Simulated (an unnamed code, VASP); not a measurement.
Two plane-wave programs on ScAgTe2

```xyz
4
Lattice="2.1473 1.2398 7.1430 -2.1473 1.2398 7.1430 0.0000 -2.4795 7.1430" Properties=species:S:1:pos:R:3 pbc="T T T"
Ag    2.1473    1.2398    7.1430
Sc    0.0000    0.0000   10.7145
Te    0.0000    0.0000    5.2831
Te    0.0000    0.0000   16.1460
```

Alike in both runs: task single point; functional r2SCAN; k mesh 6 × 6 × 6; no spin polarisation.

```csv
,VASP,unnamed code
version,VASP 6.6.1,unnamed code
potentials or method,"VASP PAW PBE potentials, release 64 (Ag, Sc_sv, Te)","plane waves, PAW"
plane-wave cutoff (eV),520,500
occupations,"gaussian, width 0.01 eV",fixed
valence electrons in the cell,34,62
```

```csv
,VASP,unnamed code,unnamed code less VASP
gap on the k mesh at the Fermi level (eV),0.73,0.73,+0.001
pressure (GPa),-3.0,-3.0,-0.07
rms of the force components (eV/Å),0.061,0.073,+0.0116
```

VASP's potentials were made for PBE, not for r2SCAN. Atom by atom the forces differ by 0.012 eV/Å (rms over components). VASP's potentials hold 34 valence electrons a cell and the unnamed code's 62, so a difference there can come from the potentials and not from the codes.

Spin-orbit coupling is off throughout.

Cost of the runs:

- unnamed code: 21 s of wall time on 2 threads of an Arm Neoverse N1, started by `dft run input.yaml --threads 2 --pin off --max-ram 2764MiB --backend cpu --events-out ev --progress --plain --runs-dir out`.

Each time is that of a single run on a shared host, so it is rough. A time includes anything else that the run computed. The unnamed code was a development build. These times show the scale of the cost.
